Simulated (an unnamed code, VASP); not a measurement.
**Hf5Cl2: VASP beside the unnamed code**

```
Hf Cl
1.0
     3.29388    0.00000    0.00000
    -1.64694    2.85258    0.00000
     0.00000    0.00000   35.26312
Hf Cl
10 4
Direct
  0.33333 0.66667 0.11015
  0.33333 0.66667 0.25000
  0.00000 0.00000 0.17845
  0.33333 0.66667 0.38985
  0.00000 0.00000 0.32155
  0.66667 0.33333 0.88985
  0.00000 0.00000 0.82155
  0.66667 0.33333 0.61015
  0.66667 0.33333 0.75000
  0.00000 0.00000 0.67845
  0.66667 0.33333 0.05921
  0.66667 0.33333 0.44079
  0.33333 0.66667 0.94079
  0.33333 0.66667 0.55921
```

Alike in both runs: functional PBE; k mesh 12 × 12 × 1; occupations gaussian, width 0.1 eV; no spin polarisation.

The unnamed code relaxed the structure, and its values are those at the end. VASP's run is a single point on that final structure, the one shown.

|  | VASP | unnamed code |
| --- | --- | --- |
| version | VASP 6.6.1 | unnamed code |
| potentials or method | VASP PAW PBE potentials, release 64 (Hf_pv, Cl) | scalar-relativistic, plane waves, PAW |
| plane-wave cutoff (eV) | 520 | 420 |
| valence electrons in the cell | 128 | 288 |

VASP gave:

```
gap on the k mesh at the Fermi level (eV) : none
pressure (GPa)                            : -0.5
rms of the force components (eV/Å)        : 0.020
```

What did the unnamed code give for the same quantities?

gap on the k mesh at the Fermi level (eV): none; pressure (GPa): 0.0; rms of the force components (eV/Å): 0.001.

A gap of «none» marks a metal or a gap that the smearing closes. VASP's potentials hold 128 valence electrons a cell and the unnamed code's 288, so a difference there can come from the potentials and not from the codes.

Spin-orbit coupling is off throughout.

Time and hardware:

- unnamed code: 5.7 min of wall time on 1 thread of an Intel Xeon 6975P-C (Granite Rapids), started by `dft run input.yaml --threads 1 --pin off --max-ram 2560MiB --backend cpu --events-out ev --progress --plain --runs-dir out`.

Each time is that of a single run on a shared host, so it is rough. The unnamed code's time covers its whole relaxation, of 7 steps. The unnamed code was a development build. These times show the scale of the cost.
